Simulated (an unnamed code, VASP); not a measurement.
**Two plane-wave programs on Ge**

```xyz
8
Lattice="-3.9969 0.0000 0.0000 0.0000 0.0000 -6.5963 0.0000 -6.9229 0.0000" Properties=species:S:1:pos:R:3 pbc="T T T"
Ge   -0.0825   -2.3076   -6.1813
Ge   -2.0810   -5.7691   -6.1813
Ge   -1.9160   -1.1538   -2.8832
Ge   -3.9144   -4.6153   -2.8832
Ge    0.0825   -2.3076   -3.7132
Ge   -1.9160   -5.7691   -3.7132
Ge   -2.0810   -1.1538   -0.4150
Ge   -4.0794   -4.6153   -0.4150
```

Change from the starting cell: mode 4 frozen in at -0.083 Å and mode 5 at +0.000 Å (largest displacements).

Alike in both runs: task single point; functional PBEsol; k mesh 10 × 6 × 6; occupations gaussian, width 0.15 eV; no spin polarisation.

```csv
,VASP,unnamed code
version,VASP 6.6.1,unnamed code
potentials or method,"VASP PAW PBE potentials, release 64 (Ge_d)","scalar-relativistic, plane waves, PAW"
plane-wave cutoff (eV),520,420
valence electrons in the cell,112,112
```

The unnamed code gave:

* gap on the k mesh at the Fermi level (eV): 0.09
* least direct gap on the mesh (eV): 0.11
* pressure (GPa): -0.1
* traceless stress, the component that is largest in VASP (GPa): -0.19
* rms of the force components (eV/Å): 0.038

Problem. Which values does VASP return?

Solution. gap on the k mesh at the Fermi level (eV): 0.08; least direct gap on the mesh (eV): 0.12; pressure (GPa): -0.1; traceless stress, the component that is largest in VASP (GPa): -0.19; rms of the force components (eV/Å): 0.037.

VASP's potentials were made for PBE, not for PBEsol, and the unnamed code warns of the same on its side. Atom by atom the forces differ by 0.001 eV/Å (rms over components). With one functional, cell and mesh, what is left measures potentials, basis and numerics.

Run times:

|  | VASP | unnamed code |
| --- | --- | --- |
| wall time | not given | 32 s |
| run on | 4 cores (one MPI rank each) | 4 threads |
| processor | virtual AMD Turin | Arm Neoverse V1 |
| launch command | `mpirun -np 4 vasp_std > vasp.out` | `dft run input.yaml --threads 4 --pin off --max-ram 8192MiB --backend cpu --events-out ev --progress --plain --runs-dir out` |

Each time is that of a single run on a shared host, so it is rough. A time includes anything else that the run computed. The unnamed code was a development build. These times show the scale of the cost.
